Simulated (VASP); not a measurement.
HfTe2H, 4 atoms in the cell. The cell holds a slab with vacuum, 4 atoms: a = 3.905 Å, b = 3.905 Å, c = 19.090 Å, α = 90.00°, β = 90.00°, γ = 120.00°. 

```yaml
Program: VASP 6.6.1
Task: single point
Functional: PBE
Dispersion: D3(BJ)
Potentials_or_basis: VASP PAW PBE potentials, release 64 (Hf_pv, Te, H)
Cutoff: 400 eV
k_mesh: 9 × 9 × 1
Occupations: gaussian, width 0.1 eV
Spin: collinear spin
Starting_moments: "[0.0, 0.0, 0.0, 1.0] μB"
Dipole_correction: yes
Further_INCAR_settings: ALGO = Normal; EDIFF = 1e-06; NBANDS = 24; NELMDL = -8
```

Potentials or basis: VASP PAW PBE potentials, release 64 (Hf_pv, Te, H).

Launch:

```sh
$ cat potpaw_PBE.64/Hf_pv/POTCAR potpaw_PBE.64/Te/POTCAR potpaw_PBE.64/H/POTCAR > POTCAR
$ mpirun -np 1 vasp_std > vasp.out
```

Hardware: 1 thread of Intel Xeon 8259CL, with other jobs on the host.

Task: How long does it take, and how much memory?

Result: It took 16 min on 1 thread of Intel Xeon 8259CL (shared host), peak memory 0.49 GiB. Counts: scf iterations 30, k points 25.
